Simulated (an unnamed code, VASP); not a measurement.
## ZnO: VASP beside the unnamed code

POSCAR

```
ZnO
1.0
    3.2493080000      0.0000000000      0.0000000000
   -1.6246540000      2.8139832727      0.0000000000
    0.0000000000      0.0000000000      5.2057090000
Zn O
2 2
Direct
    0.6666666667      0.3333333333      0.0000000000
    0.3333333333      0.6666666667      0.5000000000
    0.3333333333      0.6666666667      0.8790100000
    0.6666666667      0.3333333333      0.3790100000
```

The input INCAR.step1:

```
SYSTEM = ZnO
PREC = Accurate ; ENCUT = 1000
EDIFF = 1E-5 ; ISMEAR = -1
SIGMA = 0.05 ; LREAL = .FALSE.
LASPH = .TRUE. ; NELM = 120
ALGO = Normal ; ISIF = 2
LWAVE = .TRUE. ; LCHARG = .FALSE.
GGA = PE ; NBANDS = 26
GGA_COMPAT = .FALSE.
```

File INCAR.step2:

```
SYSTEM = ZnO
PREC = Accurate ; ENCUT = 1000
EDIFF = 1E-6 ; ISMEAR = -1
SIGMA = 0.05 ; LREAL = .FALSE.
LASPH = .TRUE. ; NELM = 120
ALGO = Normal ; ISIF = 2
LWAVE = .FALSE. ; LCHARG = .FALSE.
GGA = PE ; LHFCALC = .TRUE.
AEXX = 0.1 ; HFSCREEN = 0.2078699
PRECFOCK = Normal ; ISTART = 1
NBANDS = 26 ; GGA_COMPAT = .FALSE.
```

The input KPOINTS:

```
Automatic mesh
0
G
  5 5 3
  0 0 0
```

File input.yaml:

```yaml
crystal:
  lattice:
    - [3.249308, 0.0, 0.0]
    - [-1.624654, 2.8139832727, 0.0]
    - [0.0, 0.0, 5.205709]
  atoms:
    - { symbol: Zn, position: [0.6666666667, 0.3333333333, 0.0] }
    - { symbol: Zn, position: [0.3333333333, 0.6666666667, 0.5] }
    - { symbol: O, position: [0.3333333333, 0.6666666667, 0.87901] }
    - { symbol: O, position: [0.6666666667, 0.3333333333, 0.37901] }
hamiltonian:
  xc:
    exchange: pbe
    correlation: pbe
    exx: { coeff: 0.1, omega: 0.2078699 }
  pseudopotentials: { kind: paw }
kpoints:
  mp_grid: { grid: [5, 5, 3] }
scf:
  occupations: { method: fermi_dirac, width: 0.05 }
output:
  forces: true
  stress: true
  eigenvalues: true
```

Alike in both runs: task single point; functional PBE-based screened hybrid with a share of 0.1 of exact exchange and HFSCREEN = 0.2078699; k mesh 5 × 5 × 3; occupations fermi-dirac, width 0.05 eV; no spin polarisation.

|  | VASP | unnamed code |
| --- | --- | --- |
| version | VASP 6.6.1 | unnamed code |
| potentials or method | VASP PAW PBE potentials, release 64 (Zn, O_h) | unnamed-code PAW |
| plane-wave cutoff (eV) | 1000 | 420 |
| valence electrons in the cell | 36 | 36 |

|  | VASP | unnamed code | unnamed code less VASP |
| --- | --- | --- | --- |
| gap on the k mesh at the Fermi level (eV) | 1.45 | 1.47 | +0.025 |
| least direct gap on the mesh (eV) | 1.45 | 1.47 | +0.025 |
| rms of the force components (eV/Å) | 0.044 | 0.042 | -0.0021 |

VASP's potentials were made for PBE, not for PBE-based screened hybrid. Atom by atom the forces differ by 0.002 eV/Å (rms over components). The functional is the same, so the differences come from potentials, cutoffs and numerics.

The k mesh is coarse, so the values compare programs but aren't converged. Noted on the unnamed code's run: odd divisions of the mesh miss points on the zone boundary, where band edges often lie, so the gap on the mesh can be too wide.

Time and hardware:

- unnamed code: 17 s of wall time on 1 thread of an Intel Xeon at 2.3 GHz, started by `dft run input.yaml --threads 1 --pin off --max-ram 3584MiB --backend cpu --events-out ev --progress --plain --runs-dir out`.

Each run was timed once on a host shared with other jobs, which can slow it. A run may also have computed things that aren't shown. The unnamed code was a development build. These times show the scale of the cost.
